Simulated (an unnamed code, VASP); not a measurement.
# One calculation of Cd2HgTe3, two programs

```xyz
6
Lattice="-2.1642 2.1642 9.2410 2.1642 -2.1642 9.2410 2.1642 2.1642 -9.2410" Properties=species:S:1:pos:R:3 pbc="T T T"
Cd    0.0000    0.0000   12.3245
Cd    0.0000    0.0000    6.1575
Hg    0.0000    0.0000    0.0000
Te    0.0000    0.0000    3.1388
Te    0.0000    0.0000   15.3432
Te    0.0000    0.0000    9.2410
```

Alike in both runs: functional PBE; k mesh 12 × 12 × 12; occupations gaussian, width 0.1 eV; no spin polarisation.

The unnamed code relaxed the structure, and its values are those at the end. VASP's run is a single point on that final structure, the one shown.

|  | VASP | unnamed code |
| --- | --- | --- |
| version | VASP 6.6.1 | unnamed code |
| potentials or method | VASP PAW PBE potentials, release 64 (Cd, Hg, Te) | scalar-relativistic, plane waves, PAW |
| plane-wave cutoff (eV) | 520 | 420 |
| valence electrons in the cell | 54 | 108 |

|  | VASP | unnamed code | unnamed code less VASP |
| --- | --- | --- | --- |
| gap on the k mesh at the Fermi level (eV) | none | none | - |
| pressure (GPa) | 0.1 | 0.0 | -0.14 |

A gap of «none» marks a metal or a gap that the smearing closes. VASP's potentials hold 54 valence electrons a cell and the unnamed code's 108, so a difference there can come from the potentials and not from the codes.

Neither program's run includes spin-orbit coupling.

Time and hardware:

|  | unnamed code | VASP |
| --- | --- | --- |
| wall time | 19 min | not given |
| run on | 1 thread | 1 core |
| processor | Intel Xeon at 2.5 GHz (Skylake/Cascade Lake) | Intel Xeon Platinum 8375C (Ice Lake) |
| launch command | `dft run input.yaml --threads 1 --pin off --max-ram 2560MiB --backend cpu --events-out ev --progress --plain --runs-dir out` | `mpirun -np 1 vasp_std > vasp.out` |

Each run was timed once on a shared host, so it is rough. The unnamed code's time covers its whole relaxation, of 5 steps. The unnamed code was a development build.
